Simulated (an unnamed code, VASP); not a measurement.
# Two plane-wave programs on YW3

```
Y W
1.0
     4.76430    0.00000    0.00000
     0.00000    4.76430    0.00000
     0.00000    0.00000    3.18733
Y W
1 3
Direct
  0.00000 0.00000 0.00000
  0.00000 0.50000 0.50000
  0.50000 0.00000 0.50000
  0.50000 0.50000 0.00000
```

Alike in both runs: functional PBE; k mesh 10 × 10 × 14; occupations gaussian, width 0.1 eV; no spin polarisation.

The unnamed code relaxed the structure, and its values are those at the end. VASP's run is a single point on that final structure, the one shown.

|  | VASP | unnamed code |
| --- | --- | --- |
| version | VASP 6.6.1 | unnamed code |
| potentials or method | VASP PAW PBE potentials, release 64 (Y_sv, W_sv) | scalar-relativistic, plane waves, PAW |
| plane-wave cutoff (eV) | 520 | 420 |
| valence electrons in the cell | 53 | 53 |

```tsv
	VASP	unnamed code	unnamed code less VASP
gap on the k mesh at the Fermi level (eV)	none	none	-
pressure (GPa)	0.1	0.0	-0.05
```

A gap of «none» marks a metal or a gap that the smearing closes.

Spin-orbit coupling is off throughout.

Time and hardware:

|  | unnamed code | VASP |
| --- | --- | --- |
| wall time | 61 s | not given |
| run on | 1 thread | 1 core |
| processor | Arm Neoverse V2 | Intel Xeon Platinum 8488C (Sapphire Rapids) |
| launch command | `dft run input.yaml --threads 1 --pin off --max-ram 2560MiB --backend cpu --events-out ev --progress --plain --runs-dir out` | `mpirun -np 1 vasp_std > vasp.out` |

Each time is that of a single run on a host shared with other jobs, which can slow it. The unnamed code's time covers its whole relaxation, of 4 steps. The unnamed code was a development build.
